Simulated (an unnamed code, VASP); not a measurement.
## Two plane-wave programs on ZrO2

Contents of POSCAR:

```
ZrO2
1.0
    0.0000000000      2.5447135857      2.5447135857
    2.5447135857      0.0000000000      2.5447135857
    2.5447135857      2.5447135857      0.0000000000
Zr O
1 2
Direct
    0.0000000000      0.0000000000      0.0000000000
    0.2500000000      0.2500000000      0.2500000000
    0.7500000000      0.7500000000      0.7500000000
```

The input INCAR.step1:

```
ALGO = Normal ; EDIFF = 1E-5
ENCUT = 520 ; GGA = PE
GGA_COMPAT = False ; ISIF = 2
ISMEAR = 0 ; LASPH = True
LREAL = False ; LWAVE = True
NBANDS = 19 ; NELM = 120
PREC = Accurate ; SIGMA = 0.01
```

The input INCAR.step2:

```
ALGO = Normal ; EDIFF = 1E-6
ENCUT = 520 ; GGA = PE
GGA_COMPAT = False ; HFSCREEN = 0.2079
ISIF = 2 ; ISMEAR = 0
ISTART = 1 ; LASPH = True
LCHARG = True ; LELF = True
LHFCALC = True ; LREAL = False
LVHAR = True ; LWAVE = False
NBANDS = 19 ; NELM = 120
PREC = Accurate ; PRECFOCK = Normal
SIGMA = 0.01
```

KPOINTS

```
k-points
0
Gamma
  6 6 6
```

Input for the unnamed code:

```yaml
crystal:
  lattice:
    - [0.0, 2.5447135857, 2.5447135857]
    - [2.5447135857, 0.0, 2.5447135857]
    - [2.5447135857, 2.5447135857, 0.0]
  atoms:
    - { symbol: Zr, position: [0.0, 0.0, 0.0] }
    - { symbol: O, position: [0.25, 0.25, 0.25] }
    - { symbol: O, position: [0.75, 0.75, 0.75] }
kpoints:
  mp_grid: { grid: [6, 6, 6] }
  band_path:
    path:
      - [0.0, 0.0, 0.0]
      - [0.5, 0.0, 0.5]
      - [0.625, 0.25, 0.625]
      - [0.375, 0.375, 0.75]
      - [0.5, 0.5, 0.5]
      - [0.5, 0.25, 0.75]
      - [0.0, 0.5, 0.5]
    npoints: 1
hamiltonian:
  xc: hse06
scf:
  occupations: { method: fixed }
  n_extra_bands: 4
output:
  forces: true
  stress: true
  eigenvalues: true
  write_density: true
  write_potential: true
  elf: true
  volumetric_format: npy
```

Alike in both runs: task single point; functional HSE06; k mesh 6 × 6 × 6; no spin polarisation.

|  | VASP | unnamed code |
| --- | --- | --- |
| version | VASP 6.6.1 | unnamed code |
| potentials or method | VASP PAW PBE potentials, release 64 (Zr_sv, O) | plane waves, PAW |
| plane-wave cutoff (eV) | 520 | 420 |
| occupations | gaussian, width 0.01 eV | fixed |
| valence electrons in the cell | 24 | 24 |

```csv
,VASP,unnamed code,unnamed code less VASP
gap on the k mesh at the Fermi level (eV),4.97,4.98,+0.012
pressure (GPa),-2.5,-3.0,-0.45
```

The unnamed code's warnings: stress exchange threshold loose, stress scf threshold loose.

Cost of the runs:

- unnamed code: 17 s of wall time on 1 NVIDIA H100 GPU, with 2 threads of an AMD EPYC 7R13 (Zen 3).

Each run was timed once on a host shared with other jobs, which can slow it. A run may also have computed things that aren't shown. The unnamed code was a development build. These times show the scale of the cost.
